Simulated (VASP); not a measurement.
Here is a VASP 6.6.1 calculation.

The input INCAR:

```
  ALGO = Normal
  EDIFF = 1E-7
  ENCUT = 520
  GGA = PE
  ISIF = 2
  ISMEAR = 0
  ISPIN = 2
  LASPH = True
  LCHARG = True
  LELF = True
  LORBIT = 11
  LREAL = False
  LVHAR = True
  LWAVE = False
  MAGMOM = 0 0 1
  NBANDS = 26
  NELM = 150
  PREC = Accurate
  SIGMA = 0.1
```

KPOINTS

```
k-points
0
Gamma
  6 6 4
```

File POSCAR:

```
InGaN
1.0
    4.5745314380     -0.0000000031      0.0000000000
   -2.2872657163      3.9616604373      0.0000000000
    0.0000000000      0.0000000000      3.0437097106
In Ga N
1 1 1
Direct
    0.3333333333      0.6666666667      0.5000000000
    0.0000000000      0.0000000000      0.5000000000
    0.6666666667      0.3333333333      0.0000000000
```

Potentials or basis: VASP PAW PBE potentials, release 64 (In_d, Ga_d, N).

Command:

```sh
$ cat potpaw_PBE.64/In_d/POTCAR potpaw_PBE.64/Ga_d/POTCAR potpaw_PBE.64/N/POTCAR > POTCAR
$ mpirun -np 1 vasp_std > vasp.out
```

Question: What does it give for the pressure?

Answer: 0.2 GPa.

Question: Estimate the site moments.

Answer: In -0.01; Ga -0.03; N +0.83 μB.

Question: Estimate the net moment.

Answer: 1.05 μB per cell.

Stress tensor (GPa, compression positive):
```
 0.43  0.00  0.00
 0.00  0.43  0.00
 0.00  0.00 -0.20
```

Caveat: the k points lie up to 0.52 Å⁻¹ apart.

The PBE single point behind this (3 atoms in its input) needed 47 s of wall time on one MPI rank of AMD EPYC 9R45 (Zen 5). The host was shared with other jobs.
